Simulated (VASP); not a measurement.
Write the native input for VASP 6.6.1 that does the following.

| Item | Value |
| --- | --- |
| Task | single point |
| Functional | PBE |
| Potentials or basis | VASP PAW PBE potentials, release 64 (Si, O, In_d) |
| Cutoff | 520 eV |
| k mesh | 1 × 1 × 1 |
| Occupations | fermi-dirac, width 0.01 eV |
| Spin | collinear spin |
| Fixed moment | 1 μB |
| Dipole correction | no |
| Further INCAR settings | LREAL = Auto; ALGO = Normal; EDIFF = 1e-06; NBANDS = 238 |

The structure of InSi23O47 (a cell with a defect) lies in POSCAR:

```
InSi23O47
1.0
   10.0416380600      0.0000000000      0.0000000000
   -5.0208190300      8.6963136500      0.0000000000
    0.0000000000      0.0000000000     11.0185484200
Si O In
23 47 1
Direct
   -0.0078319568      0.2330409276      0.1565260626
    0.2627141892      0.2607910767     -0.0033641455
    0.2437669659      0.0120686769      0.3328293220
   -0.0057141098      0.2308149270      0.6797158495
    0.2596942737      0.0033076084      0.8300314752
    0.0112840799      0.7679859845      0.1689940389
    0.2660440734      0.7643090242      0.0052946176
    0.2262724429      0.4741829890      0.3153595980
   -0.0029763935      0.7384042548      0.6688140506
    0.2428758522      0.7421100779      0.4901635673
    0.2174035301      0.4928834415      0.8358444914
    0.5126899652      0.2612872639      0.1678170236
    0.7476739161      0.2528332220     -0.0037001244
    0.7400144922     -0.0057983189      0.3338604016
    0.5335506190      0.2392303318      0.6659658532
    0.7831600732      0.2591360076      0.5008258611
    0.7188532665     -0.0069123542      0.8342703276
    0.5008815403      0.7327008036      0.1683753548
    0.7573409243      0.7613798520     -0.0014929371
    0.7602726996      0.5119802688      0.3423642440
    0.4737707082      0.7370363188      0.6664044773
    0.7475602346      0.7565057178      0.5108095718
    0.7427039889      0.5026886306      0.8371165283
    0.0637947701      0.3869631588      0.2412728881
    0.1229197078      0.2046238293      0.0943012601
    0.2497461747      0.3349209926      0.3609658776
    0.4217793492      0.3057739299      0.0685962407
    0.3945023416      0.1188727824      0.2536938527
    0.0495030211      0.3692922230      0.7805271323
    0.2871609209      0.4124633890      0.9239452069
    0.1344686897      0.1987340923      0.6585229491
    0.2226131383      0.1227727107      0.9009326475
    0.4805604546      0.2859810605      0.5427833842
    0.3956730298      0.0851353838      0.7294925514
    0.0910183953      0.9286500378      0.2484037730
    0.2684055119      0.8867489502      0.4061999666
    0.1424521655      0.7365280575      0.1121740317
    0.2179789432      0.5941394490      0.4117997968
    0.4237121150      0.7895972105      0.0664786297
    0.3717030315      0.5726058420      0.2259572591
    0.1061571533      0.8749089909      0.7611257563
    0.3111977425      0.9203588235      0.9312495266
    0.0935565291      0.6935796296      0.5751221267
    0.1944425117      0.6180707385      0.9130581104
    0.3968327651      0.8052377458      0.5730264786
    0.3387360618      0.5752477660      0.7232125954
    0.6188006565      0.4080008085      0.2520821159
    0.8081518666      0.4132528040      0.4314295149
    0.6174794181      0.2012679246      0.1015075632
    0.7083212438      0.1187863090      0.4026661073
    0.9043628292      0.2687994125      0.0494583296
    0.8736233377      0.0782307340      0.2313078731
    0.5897937641      0.3765010247      0.7665712105
    0.7866253562      0.4198052355      0.9439420333
    0.6746231575      0.2140793300      0.6217153784
    0.6824833126      0.1202979840      0.8924106539
    0.9468886015      0.2829081492      0.5522753786
    0.8496121074      0.0721205588      0.7305011235
    0.5795601551      0.8647175462      0.2726860096
    0.7962478221      0.9117435639      0.4327246946
    0.6291351811      0.7019902048      0.1053296637
    0.7070242961      0.6127868905      0.4221461687
    0.9178597231      0.7919385474      0.0591812075
    0.9087785411      0.6268230677      0.2601867225
    0.5600350438      0.8594725651      0.7744779689
    0.7783980368      0.9186161311      0.9380388057
    0.5932368923      0.7032514288      0.5916645961
    0.7058104425      0.6303453648      0.8938966935
    0.8951877663      0.7967402372      0.5954120044
    0.8863973796      0.5824746213      0.7434560967
    0.2740050684      0.2596522033      0.5181599955
```

The input as run:

INCAR

```
  PREC = Accurate
  ENCUT = 520
  EDIFF = 1E-6
  ISMEAR = -1
  SIGMA = 0.01
  LREAL = Auto
  LASPH = T
  NELM = 200
  ALGO = Normal
  ISIF = 2
  LWAVE = F
  LCHARG = F
  ISPIN = 2
  MAGMOM = 0 0 0.03 0 0 0 0 0.03 0 0 0 0 0 0 0 0 0 0 0 0 0 0 0 0.01 0 0.12 0 0.02 0 0 0.04 0 0.01 0 0.01 0 0 0.04 0 0.02 0 0 0 0 0 0.01 0 0 0 0 0 0 0 0 0 0 0 0 0 0 0 0 0 0 0 0 0.01 0 0 0 0.03
  LORBIT = 11
  NUPDOWN = 1.0
  GGA = PE
  NBANDS = 238
  GGA_COMPAT = F
```

KPOINTS

```
regular mesh
0
Gamma
  1 1 1
```

Potentials or basis: VASP PAW PBE potentials, release 64 (Si, O, In_d).

The run is started by

```sh
$ cat potpaw_PBE.64/Si/POTCAR potpaw_PBE.64/O/POTCAR potpaw_PBE.64/In_d/POTCAR > POTCAR
$ mpirun -np 1 vasp_gam > vasp.out
```

Results of the run:

| Item | Value |
| --- | --- |
| Pressure | 1.3 GPa |
| Largest force | 0.591 eV/Å |
| Net moment | 1.00 μB per cell |
| Site moments | Si +0.00, -0.00, +0.19, +0.01 (each value once); O +0.00, +0.04, +0.05, +0.02, -0.00, +0.03 (each value once); In +0.05 μB |
| Valence electrons inside the program's atomic spheres | Si 1.62, 1.60, 1.63, 1.61, 1.64 (each value once); O 5.22, 5.23, 5.13, 5.24, 5.12, 5.21, 5.25, 5.26 (each value once); In 11.51 |

Caveat: the k points lie up to 0.72 Å⁻¹ apart; the total moment is fixed, so each spin has its own Fermi level and the state may be an excited one.

It took 32 min on 1 thread of Intel Xeon 8259CL, with other jobs on the host, peak memory 1.4 GiB.
